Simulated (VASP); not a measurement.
Crystal: C.

```
C
1.0
     0.00000    1.82081    1.82081
     1.82081    0.00000    1.82081
     1.82081    1.82081    0.00000
C
2
Direct
  0.00000 0.00000 0.00000
  0.25000 0.25000 0.25000
```

Base run:

```yaml
Program: VASP 6.6.1
Functional: PBE
Dispersion: D4
Potentials_or_basis: VASP PAW PBE potentials, release 64 (C)
Cutoff: 520 eV
k_mesh: 13 × 13 × 13
Occupations: fermi-dirac, width 0.05 eV
Spin: no spin polarisation
```

Its results: band gap on the k mesh 4.01 eV, indirect (least direct gap 5.42 eV); pressure -26.9 GPa.

Question: The run is repeated on the same cell with these changes: dispersion from D4 to none. What comes out?

Answer: Band gap on the k mesh 4.01 eV, indirect (least direct gap 5.42 eV); pressure -22.2 GPa.

Dispersion adds attraction, which lowers the pressure at fixed volume and, as a term added to the energy, leaves the levels alone.

A k mesh can miss the band edges.

Time and hardware: of two timed runs behind this (inputs of 2 atoms), the shorter took 9.6 s of wall time and the longer 12 s, on one MPI rank of Intel Xeon 6975P-C. Launch command: `mpirun -np 1 vasp_std > vasp.out`. The hosts were shared with other jobs.
